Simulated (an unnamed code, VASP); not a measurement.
# H in VASP and in the unnamed code

File INCAR:

```
ALGO = Normal ; EDIFF = 1E-7
ENCUT = 520 ; GGA = PE
ISIF = 2 ; ISMEAR = -1
LASPH = True ; LCHARG = False
LREAL = False ; LWAVE = False
NBANDS = 8 ; NELM = 60
PREC = Accurate ; SIGMA = 0.05
```

File KPOINTS:

```
k-points
0
Gamma
  11 11 11
```

File POSCAR:

```
H
1.0
   -1.6570036692      1.6570036692      2.0164525258
    1.6570036692     -1.6570036692      2.0164525258
    1.6570036692      1.6570036692     -2.0164525258
H
2
Direct
    0.0901377100      0.0901377100      0.0000000000
    0.9098622900      0.9098622900      0.0000000000
```

Contents of input.yaml:

```yaml
crystal:
  lattice:
    - [-1.6570036692, 1.6570036692, 2.0164525258]
    - [1.6570036692, -1.6570036692, 2.0164525258]
    - [1.6570036692, 1.6570036692, -2.0164525258]
  atoms:
    - { symbol: H, position: [0.09013771, 0.09013771, 0.0] }
    - { symbol: H, position: [0.90986229, 0.90986229, 0.0] }
kpoints:
  mp_grid: { grid: [11, 11, 11] }
scf:
  occupations: { method: fermi_dirac, width: 0.05 }
hamiltonian:
  xc: pbe
  pseudopotentials: { kind: all_electron, lapw: { basis_error: 0.0005 } }
output:
  forces: true
  stress: true
  eigenvalues: true
```

Change from the starting cell: volume scaled by 0.94.

Alike in both runs: task single point; functional PBE; k mesh 11 × 11 × 11; occupations fermi-dirac, width 0.05 eV; no spin polarisation.

|  | VASP | unnamed code |
| --- | --- | --- |
| version | VASP 6.6.1 | unnamed code |
| potentials or method | VASP PAW PBE potentials, release 64 (H), cutoff 520 eV | all-electron LAPW, scalar-relativistic |

|  | VASP | unnamed code | unnamed code less VASP |
| --- | --- | --- | --- |
| gap on the k mesh at the Fermi level (eV) | 9.11 | 9.11 | +0.001 |
| least direct gap on the mesh (eV) | 9.97 | 9.97 | +0.001 |
| pressure (GPa) | 1.8 | 2.0 | +0.22 |
| traceless stress, the component that is largest in VASP (GPa) | 2.91 | 2.97 | +0.061 |
| rms of the force components (eV/Å) | 0.480 | 0.481 | +0.0014 |

Atom by atom the forces differ by 0.001 eV/Å (rms over components). The unnamed code ran all-electron here, and VASP with PAW potentials.

Run times:

|  | VASP | unnamed code |
| --- | --- | --- |
| wall time | not given | 7.1 s |
| run on | 1 core | 1 thread |
| processor | Intel Xeon 6975P-C (Granite Rapids) | Intel Xeon 6975P-C (Granite Rapids) |
| launch command | `mpirun -np 1 vasp_std > vasp.out` | `dft run input.yaml --threads 1 --pin off --max-ram 3072MiB --backend cpu --events-out ev --progress --plain --runs-dir out` |

Each time is that of a single run on a host shared with other jobs, which can slow it. A run may also have computed things that aren't shown. The unnamed code was a development build. These times show the scale of the cost.
